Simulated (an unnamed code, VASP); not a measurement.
# InGa3As4: VASP beside the unnamed code

```
In Ga As
1.0
     5.85778    0.00000    0.00000
     0.00000    5.85778    0.00000
     0.00000    0.00000    5.85778
In Ga As
1 3 4
Cartesian
  0.0000 0.0000 0.0000
  2.9289 0.0000 2.9289
  2.9289 2.9289 0.0000
  0.0000 2.9289 2.9289
  1.5193 4.3385 4.3385
  1.5193 1.5193 1.5193
  4.3385 4.3385 1.5193
  4.3385 1.5193 4.3385
```

Alike in both runs: functional PBE; k mesh 6 × 6 × 6; occupations gaussian, width 0.1 eV; no spin polarisation.

The unnamed code relaxed the structure, and its values are those at the end. VASP's run is a single point on that final structure, the one shown.

|  | VASP | unnamed code |
| --- | --- | --- |
| version | VASP 6.6.1 | unnamed code |
| potentials or method | VASP PAW PBE potentials, release 64 (In_d, Ga_d, As) | scalar-relativistic, plane waves, PAW |
| plane-wave cutoff (eV) | 520 | 420 |
| valence electrons in the cell | 72 | 112 |

```tsv
	VASP	unnamed code	unnamed code less VASP
gap on the k mesh at the Fermi level (eV)	none	none	-
pressure (GPa)	0.2	0.0	-0.12
rms of the force components (eV/Å)	0.006	0.004	-0.0024
```

A gap of «none» marks a metal or a gap that the smearing closes. VASP's potentials hold 72 valence electrons a cell and the unnamed code's 112, so a difference there can come from the potentials and not from the codes.

How long it took:

|  | VASP | unnamed code |
| --- | --- | --- |
| wall time | not given | 93 s |
| run on | 1 core | 1 thread |
| processor | Intel Xeon 8259CL | Intel Xeon at 2.7 GHz |
| launch command | `mpirun -np 1 vasp_std > vasp.out` | `dft run input.yaml --threads 1 --pin off --max-ram 2560MiB --backend cpu --events-out ev --progress --plain --runs-dir out` |

Each run was timed once on a shared host, so it is rough. The unnamed code's time covers its whole relaxation, of 4 steps. The unnamed code was a development build. These times show the scale of the cost.
